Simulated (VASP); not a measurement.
**Mg2S: single point with r2SCAN**

Mg2S:

```
CELL_PARAMETERS angstrom
3.62133 0.00000 0.00000
-1.81067 3.13616 0.00000
0.00000 0.00000 11.10488
ATOMIC_POSITIONS crystal
Mg 0.00000 0.00000 0.00000
Mg 0.66667 0.33333 0.27569
Mg 0.33333 0.66667 0.72431
Mg 0.00000 0.00000 0.50000
S 0.66667 0.33333 0.86218
S 0.33333 0.66667 0.13782
```

```
Program                : VASP 6.6.1
Task                   : single point
Functional             : r2SCAN
Potentials or basis    : VASP PAW PBE potentials, release 64 (Mg, S)
Cutoff                 : 520 eV
k mesh                 : 12 × 12 × 4
Occupations            : gaussian, width 0.1 eV
Spin                   : no spin polarisation
Dipole correction      : no
Further INCAR settings : ALGO = Normal; EDIFF = 1e-06; NBANDS = 19
```

```
Pressure               : -1.2 GPa
Largest force          : 0.131 eV/Å
Band gap on the k mesh : zero (bands 10 and 11 overlap by 0.24 eV)
```

Forces in eV/Å, atoms in the order of the input:
```
Mg   0.000  0.000  0.000
Mg   0.000  0.000 -0.131
Mg   0.000  0.000  0.131
Mg   0.000  0.000  0.000
S    0.000  0.000  0.009
S    0.000  0.000 -0.009
```

Stress tensor (GPa, compression positive):
```
-1.29  0.00  0.00
 0.00 -1.29  0.00
 0.00  0.00 -0.98
```

Levels at points of the mesh, in eV from the Fermi level:
| k point | band 7 | band 8 | band 9 | band 10 | band 11 | band 12 | band 13 | band 14 |
| --- | --- | --- | --- | --- | --- | --- | --- | --- |
| (0.00, 0.00, 0.00) | -2.56 | -2.27 | -2.27 | -1.37 | 1.57 | 3.50 | 4.40 | 5.96 |
| (0.50, 0.00, 0.00) | -3.61 | -3.11 | -1.42 | -1.27 | 0.17 | 0.98 | 2.71 | 3.18 |
| (0.00, 0.00, 0.50) | -2.56 | -2.33 | -2.27 | -2.27 | 2.73 | 3.41 | 3.71 | 5.96 |
| (0.50, 0.00, 0.50) | -3.61 | -3.11 | -1.52 | -1.43 | 0.45 | 1.42 | 2.32 | 3.13 |

It took 5.6 min on 1 thread of Intel(R) Xeon(R) 6975P-C (Granite Rapids) (shared host), peak memory 0.35 GiB.

Caveat: semilocal functionals underestimate gaps, and a narrow one can read as zero; the PAW data sets were made with another functional, which shifts forces and pressure a little.
